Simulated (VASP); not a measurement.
# Ti3P2 (Pm-3m) in VASP: single point with PBE

Aim: the single point of Ti3P2 with PBE.

All numbers are computed with VASP 6.6.1; they aren't measurements. Logs are shortened: lines on timing, memory, paths and dates and some standing lists are left out, and cuts for length are marked.

## Step 1: The cell of the first run

Symmetry: Pm-3m, No. 221, cubic system. Conventional cell: a = 4.631 Å, b = 4.631 Å, c = 4.631 Å, α = 90.00°, β = 90.00°, γ = 90.00°. Within 3.1 Å of Ti (site symmetry 4/mmm) lie 2 P at 2.32 Å. Within 4.3 Å of P (site symmetry m-3m) lie 12 Ti at 3.27 Å and 8 P at 4.01 Å. P (site symmetry m-3m) has 6 Ti at 2.32 Å within 3.1 Å.

The cell was generated, and may not be a known phase.

## Step 2: Single point, PBE

The input, INCAR:

```
SYSTEM = Ti3P2
PREC = Accurate ; ENCUT = 500
EDIFF = 1E-6 ; ISMEAR = 0
SIGMA = 0.1 ; LREAL = .False.
LASPH = .True. ; NELM = 120
ALGO = Normal ; ISIF = 2
LWAVE = .False. ; LCHARG = .False.
GGA = PE ; NBANDS = 31
GGA_COMPAT = .False.
```

The input, KPOINTS:

```
regular mesh
0
Gamma
  4 4 4
  0 0 0
```

The input, POSCAR:

```
Ti3P2
1.0
    4.6308608100      0.0000000000      0.0000000000
    0.0000000000      4.6308608100      0.0000000000
    0.0000000000      0.0000000000      4.6308608100
Ti P
3 2
Direct
    0.0000000000      0.5000000000      0.5000000000
    0.5000000000      0.0000000000      0.5000000000
    0.5000000000      0.5000000000      0.0000000000
    0.0000000000      0.0000000000      0.0000000000
    0.5000000000      0.5000000000      0.5000000000
```

Potentials or basis: VASP PAW PBE potentials, release 64 (Ti_sv, P).

Launch:

```
$ cat potpaw_PBE.64/Ti_sv/POTCAR potpaw_PBE.64/P/POTCAR > POTCAR
$ mpirun -np 1 vasp_std > vasp.out
```

OUTCAR:

```text
SYSTEM = Ti3P2
   PREC = Accurate
   ENCUT = 500
   EDIFF = 1E-6
   ISMEAR = 0
   LREAL = .False.
   LASPH = .True.
   NELM = 120
   ISIF = 2
   GGA = PE

 ion  position               nearest neighbor table
   1  0.000  0.500  0.500-   5 2.32   5 2.32
   2  0.500  0.000  0.500-   5 2.32   5 2.32
   3  0.500  0.500  0.000-   5 2.32   5 2.32
   4  0.000  0.000  0.000-
   5  0.500  0.500  0.500-   1 2.32   2 2.32   3 2.32   3 2.32   2 2.32   1 2.32

  LATTYP: Found a simple cubic cell.
 ALAT       =     4.6308608100

  Lattice vectors:

 A1 = (   4.6308608100,   0.0000000000,   0.0000000000)
 A2 = (   0.0000000000,   4.6308608100,   0.0000000000)
 A3 = (   0.0000000000,   0.0000000000,   4.6308608100)

Analysis of symmetry for initial positions (statically):
=====================================================================
 Subroutine PRICEL returns:
 Original cell was already a primitive cell.

 Routine SETGRP: Setting up the symmetry group for a
 simple cubic supercell.

 Subroutine GETGRP returns: Found 48 space group operations
 (whereof 48 operations were pure point group operations)
 out of a pool of 48 trial point group operations.

The static configuration has the point symmetry O_h .

Analysis of symmetry for dynamics (positions and initial velocities):
=====================================================================
 Subroutine PRICEL returns:
 Original cell was already a primitive cell.

 Routine SETGRP: Setting up the symmetry group for a
 simple cubic supercell.

 Subroutine GETGRP returns: Found 48 space group operations
 (whereof 48 operations were pure point group operations)
 out of a pool of 48 trial point group operations.

The dynamic configuration has the point symmetry O_h .

 Subroutine INISYM returns: Found 48 space group operations
 (whereof 48 operations are pure point group operations),
 and found     1 'primitive' translations

----------------------------------------------------------------------------------------

                                     Primitive cell

  volume of cell :      99.3082

  direct lattice vectors                    reciprocal lattice vectors
     4.630860810  0.000000000  0.000000000     0.215942573  0.000000000  0.000000000
     0.000000000  4.630860810  0.000000000     0.000000000  0.215942573  0.000000000
     0.000000000  0.000000000  4.630860810     0.000000000  0.000000000  0.215942573
[... 75 lines left out ...]
   EDIFF  = 0.1E-05   stopping-criterion for ELM
   LREAL  =      F    real-space projection
   EDIFFG = 0.1E-04   stopping-criterion for IOM
   NSW    =      0    number of steps for IOM
   IBRION =     -1    ionic relax: 0-MD 1-quasi-New 2-CG
   NFREE  =      0    steps in history (QN), initial steepest desc. (CG)
   ISIF   =      2    stress and relaxation
   ISYM   =      2    0-nonsym 1-usesym 2-fastsym
   POTIM  = 0.5000    time-step for ionic-motion
   TEBEG  =    0.0;   TEEND  =   0.0 temperature during run
   PSTRESS=    0.0 pullay stress
   NELECT =      46.0000    total number of electrons
   NUPDOWN=      -1.0000    fix difference up-down
   EMIN   =  10.00;   EMAX   =-10.00  energy-range for DOS
   EFERMI =   0.00;   METHOD = LEGACY
   ISMEAR =     0;   SIGMA  =   0.10  broadening in eV -4-tet -1-fermi 0-gaus
   EFERMI_NEDOS =   21; number of points for ismear=-14 and -15
   IALGO  =     38    algorithm
   IMIX   =      4    mixing-type and parameters
     AMIX     =   0.40;   BMIX     =  1.00
     AMIX_MAG =   1.60;   BMIX_MAG =  1.00
  volume/ion in A,a.u.               =      19.86       134.03
  Fermi-wavevector in a.u.,A,eV,Ry     =   1.266677  2.393672 21.830131  1.604469
  Thomas-Fermi vector in A             =   2.399865
   LORBIT       =      0    0 simple, 1 ext, 2 COOP (PROOUT), +10 PAW based schemes
   GGA     = PE    functional components
   LHFCALC =     F    Hartree Fock is set to
   AEXX    =    0.0000 exact exchange contribution
   IVDW    =     0    specifies the selected vdW correction
   LEPSILON=     F    determine dielectric tensor
   LRPA    =     F    only Hartree local field effects (RPA)
 non-spin polarized calculation
 Gauss-broadening in eV      SIGMA  =   0.10
  energy-cutoff  :      500.00
  volume of cell :       99.31
 maximum number of plane-waves:      2560
 NGX is ok and might be reduce to    36

 number of electron      46.0000018 magnetization

 Free energy of the ion-electron system (eV)
  ---------------------------------------------------
  ext. energy  EPLUGINS =         0.00000000
  ---------------------------------------------------
  free energy    TOTEN  =       -34.58503667 eV

  energy without entropy =      -34.53916888  energy(sigma->0) =      -34.56210278

 E-fermi :   6.7501     XC(G=0): -10.3549

 val. band max:        6.7496587831   @ k =   0.2500   0.0000   0.0000
 cond. band min:       6.7700233384   @ k =   0.5000   0.2500   0.2500
 fundamental gap:      0.0203645553
 Fermi energy:         6.7501082481

 k-point     1 :       0.0000    0.0000    0.0000
  band No.  band energies     occupation
      1     -50.5985      2.00000
      2     -50.5681      2.00000
      3     -50.5681      2.00000
      4     -26.9497      2.00000
      5     -26.9497      2.00000
      6     -26.9497      2.00000
[... 329 lines left out ...]
     30       8.7274      0.00000
     31       8.7274      0.00000

------------------------ aborting loop because EDIFF is reached ----------------------------------------

  FORCE on cell =-STRESS in cart. coord.  units (eV):
  Direction    XX          YY          ZZ          XY          YZ          ZX
  --------------------------------------------------------------------------------------
  -------------------------------------------------------------------------------------
  Total       -4.4958309     -4.4958309     -4.4958309     -0.0000000      0.0000000     -0.0000000
  in kB      -72.5329549    -72.5329549    -72.5329549     -0.0000000      0.0000000     -0.0000000
  external PRESSURE =     -72.5329549 kB  Pullay stress =       0.0000000 kB

 VOLUME and BASIS-vectors are now :
 -----------------------------------------------------------------------------
  energy-cutoff  :      500.00
  volume of cell :       99.31
      direct lattice vectors                 reciprocal lattice vectors
     4.630860810  0.000000000  0.000000000     0.215942573  0.000000000  0.000000000
     0.000000000  4.630860810  0.000000000     0.000000000  0.215942573  0.000000000
     0.000000000  0.000000000  4.630860810     0.000000000  0.000000000  0.215942573

 POSITION                                       TOTAL-FORCE (eV/Angst)
 -----------------------------------------------------------------------------------
      0.00000      2.31543      2.31543         0.000000      0.000000      0.000000
      2.31543      0.00000      2.31543         0.000000      0.000000      0.000000
      2.31543      2.31543      0.00000         0.000000      0.000000      0.000000
      0.00000      0.00000      0.00000         0.000000      0.000000      0.000000
      2.31543      2.31543      2.31543         0.000000      0.000000      0.000000
 -----------------------------------------------------------------------------------
    total drift:                                0.000000      0.000000      0.000000

  FREE ENERGIE OF THE ION-ELECTRON SYSTEM (eV)
  ---------------------------------------------------
  free  energy   TOTEN  =       -34.5850366719 eV

  energy  without entropy=      -34.5391688834  energy(sigma->0) =      -34.56210278
```

stdout:

```text
POSCAR found type information on POSCAR TiP
 POSCAR found :  2 types and       5 ions
 scaLAPACK will be used
 LDA part: xc-table for (Slater+PW92), standard interpolation
 POSCAR, INCAR and KPOINTS ok, starting setup
 FFT: planning ... GRIDC
 FFT: planning ... GRID_SOFT
 FFT: planning ... GRID
 WAVECAR not read
 entering main loop
```

It took 30 s on 1 thread of Intel Xeon 8481C, shared host; peak memory 0.2 GiB.

What came out:

```
Free energy            : -34.5850 eV
Pressure               : -7.3 GPa
Band gap on the k mesh : zero (bands 23 and 24 overlap by 0.84 eV)
```

Caveat: the cell stands under tension.

The gap in the log of VASP goes by the Fermi energy; the results here count the filled bands.